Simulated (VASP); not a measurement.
Crystal: HoAlTe3.

```xyz
5
Lattice="6.1604 0.0000 0.0000 -3.0802 5.3351 0.0000 0.0000 0.0000 4.3397" Properties=species:S:1:pos:R:3 pbc="T T T"
Ho    0.0000    0.0000    0.0000
Al    0.0000    0.0000    2.1698
Te    3.0802    0.0000    2.1698
Te   -1.5401    2.6675    2.1698
Te    1.5401    2.6675    2.1698
```

The cell was generated, and may not be a known phase.

```yaml
Program: VASP 6.6.1
Task: relaxation of cell and atoms
Functional: PBE
Potentials_or_basis: VASP PAW PBE potentials, release 64 (Ho_3, Al, Te), 4f in core
Cutoff: 500 eV
k_mesh: 3 × 3 × 4
Occupations: gaussian, width 0.1 eV
Spin: no spin polarisation
```

At the start: pressure 14.5 GPa; volume 28.53 Å³/atom.

Question: How do energy, volume and symmetry change on relaxing?

Answer: Over 8 steps the energy falls by 629.1 meV/atom and the volume is 37.91 Å³/atom (+32.9 %); space group P6/mmm (No. 191, to 0.1 Å) before and after.

The path:
```
step  energy change (eV)  largest force (eV/Å)  pressure (GPa)  volume (Å³)
   1              0.0000                0.0000           14.46       142.63
   2             -3.0086                0.0000           -0.52       198.24
   3             -3.1135                0.0000            1.38       181.79
   4             -3.1292                0.0000            0.80       186.21
   5             -3.1289                0.0000            0.91       185.31
   6             -3.1421                0.0000           -0.26       190.69
   7             -3.1452                0.0000            0.08       189.01
   8             -3.1456                0.0000            0.02       189.53
```

Final structure:
```
Ho Al Te
1.0
     6.34811    0.00000    0.00000
    -3.17406    5.49763    0.00000
     0.00000    0.00000    5.43063
Ho Al Te
1 1 3
Direct
  0.00000 0.00000 0.00000
  0.00000 0.00000 0.50000
  0.50000 0.00000 0.50000
  0.00000 0.50000 0.50000
  0.50000 0.50000 0.50000
```

Caveat: the k points lie up to 0.38 Å⁻¹ apart in the final cell, too coarse for converged energies and pressures of a metal; the volume moved by over 15 % at a fixed basis, so the end points are rough.

Time and hardware: the PBE cell relaxation behind this (5 atoms in its input) took 2 min (wall time) on one MPI rank of Intel Xeon 6975P-C (Granite Rapids). Launch command: `mpirun -np 1 vasp_std > vasp.out`. The host was shared with other jobs.
